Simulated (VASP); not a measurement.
A run of VASP 6.6.1 is set up as follows.

Contents of INCAR:

```
SYSTEM = Li2Pd
ALGO     = Normal         ! electronic algorithm
EDIFF    = 1E-6           ! SCF threshold, eV
ENCUT    = 520            ! plane-wave cutoff, eV
GGA      = CA             ! functional
ISIF     = 2              ! what is computed and relaxed
ISMEAR   = -1             ! smearing method
LASPH    = .TRUE.         ! aspherical terms in the spheres
LCHARG   = .TRUE.         ! write CHGCAR
LELF     = .TRUE.         ! ELF
LREAL    = .FALSE.        ! projectors in reciprocal space
LVHAR    = .TRUE.       
LWAVE    = .FALSE.        ! write WAVECAR
NBANDS   = 15             ! bands
NELM     = 100            ! most SCF steps
PREC     = Accurate       ! precision mode
SIGMA    = 0.08           ! smearing width, eV
```

The input KPOINTS:

```
k-points
0
G
  11 11 15
  0 0 0
```

The input POSCAR:

```
Li2Pd
1.0
    4.2267001844      0.0000000000      0.0000000000
   -2.1133500922      3.6604297339      0.0000000000
    0.0000000000      0.0000000000      2.7045810000
Li Pd
2 1
Direct
    0.3333333333      0.6666666667      0.5000000000
    0.6666666667      0.3333333333      0.5000000000
    0.0000000000      0.0000000000      0.0000000000
```

Potentials or basis: VASP PAW LDA potentials, release 64 (Li_sv, Pd).

The run is started by

```bash
$ cat potpaw_LDA.64/Li_sv/POTCAR potpaw_LDA.64/Pd/POTCAR > POTCAR
$ mpirun -np 1 vasp_std > vasp.out
```

Predict the band gap on the k mesh.

zero (bands 8 and 9 overlap by 2.33 eV).

Caveat: the cell differs from its parent crystal (zz strain of -1 %).

Run time: the LDA single point behind this (3 atoms in its input) took 66 s of wall time on one MPI rank of virtual AMD Turin. The host was shared with other jobs.
